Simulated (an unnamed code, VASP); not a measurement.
**One calculation of Ti, two programs**

The input POSCAR:

```
Ti
1.0
   -1.6410000000      1.6410000000      1.7230500000
    1.6410000000     -1.6410000000      1.7230500000
    1.6410000000      1.6410000000     -1.7230500000
Ti
1
Direct
    0.0000000000      0.0000000000      0.0000000000
```

The input INCAR.step1:

```
SYSTEM = Ti
PREC     = Accurate       ! precision mode
ENCUT    = 520            ! plane-wave cutoff, eV
ISMEAR   = 0              ! smearing method
SIGMA    = 0.15           ! smearing width, eV
LREAL    = .False.        ! projectors in reciprocal space
LASPH    = .True.         ! aspherical terms in the spheres
NELM     = 100            ! most SCF steps
NBANDS   = 12             ! bands
GGA      = PE             ! functional
ALGO     = Normal         ! electronic algorithm
EDIFF    = 1E-4           ! SCF threshold, eV
LWAVE    = .True.         ! write WAVECAR
LCHARG   = .False.        ! write CHGCAR
```

The input INCAR.step2:

```
SYSTEM = Ti
PREC     = Accurate       ! precision mode
ENCUT    = 520            ! plane-wave cutoff, eV
EDIFF    = 1E-6           ! SCF threshold, eV
ISMEAR   = 0              ! smearing method
SIGMA    = 0.15           ! smearing width, eV
LREAL    = .False.        ! projectors in reciprocal space
LASPH    = .True.         ! aspherical terms in the spheres
NELM     = 100            ! most SCF steps
ALGO     = Normal         ! electronic algorithm
ISIF     = 2              ! what is computed and relaxed
LWAVE    = .False.        ! write WAVECAR
LCHARG   = .False.        ! write CHGCAR
METAGGA  = R2SCAN         ! meta-GGA
LMIXTAU  = .True.       
NBANDS   = 12             ! bands
ISTART   = 1
```

File KPOINTS:

```
Automatic mesh
0
Gamma
  20 20 20
  0 0 0
```

Input for the unnamed code:

```yaml
crystal:
  lattice:
    - [-1.641, 1.641, 1.72305]
    - [1.641, -1.641, 1.72305]
    - [1.641, 1.641, -1.72305]
  atoms:
    - { symbol: Ti, position: [0.0, 0.0, 0.0] }
basis:
  ecutwfc: 500
kpoints:
  mp_grid: { grid: [20, 20, 20] }
hamiltonian:
  xc: r2scan
scf:
  occupations: { method: gaussian, width: 0.15 }
output:
  forces: true
  stress: true
  eigenvalues: true
```

Change from the starting cell: strain +0.000 along x and y, +0.050 along z, atoms carried along.

Alike in both runs: task single point; functional r2SCAN; k mesh 20 × 20 × 20; occupations gaussian, width 0.15 eV; no spin polarisation.

|  | VASP | unnamed code |
| --- | --- | --- |
| version | VASP 6.6.1 | unnamed code |
| potentials or method | VASP PAW PBE potentials, release 64 (Ti_sv) | scalar-relativistic, plane waves, PAW |
| plane-wave cutoff (eV) | 520 | 500 |
| valence electrons in the cell | 12 | 12 |

```csv
,VASP,unnamed code,unnamed code less VASP
gap on the k mesh at the Fermi level (eV),none,none,-
pressure (GPa),-7.1,-7.3,-0.21
"traceless stress, the component that is largest in VASP (GPa)",1.25,1.24,-0.015
```

VASP's potentials were made for PBE, not for r2SCAN. A gap of «none» marks a metal or a gap that the smearing closes. The functional is the same, so the differences come from potentials, cutoffs and numerics.

Cost of the runs:

|  | unnamed code | VASP |
| --- | --- | --- |
| wall time | 34 s | not given |
| run on | 1 thread | 1 core |
| processor | Intel Xeon at 2.5 GHz (Skylake/Cascade Lake) | AMD EPYC 7R43 (Zen 3) |
| launch command | `dft run input.yaml --threads 1 --pin off --max-ram 2560MiB --backend cpu --events-out ev --progress --plain --runs-dir out` | `mpirun -np 1 vasp_std > vasp.out` |

Each time is that of a single run on a host shared with other jobs, which can slow it. A time includes anything else that the run computed. The unnamed code was a development build. These times show the scale of the cost.
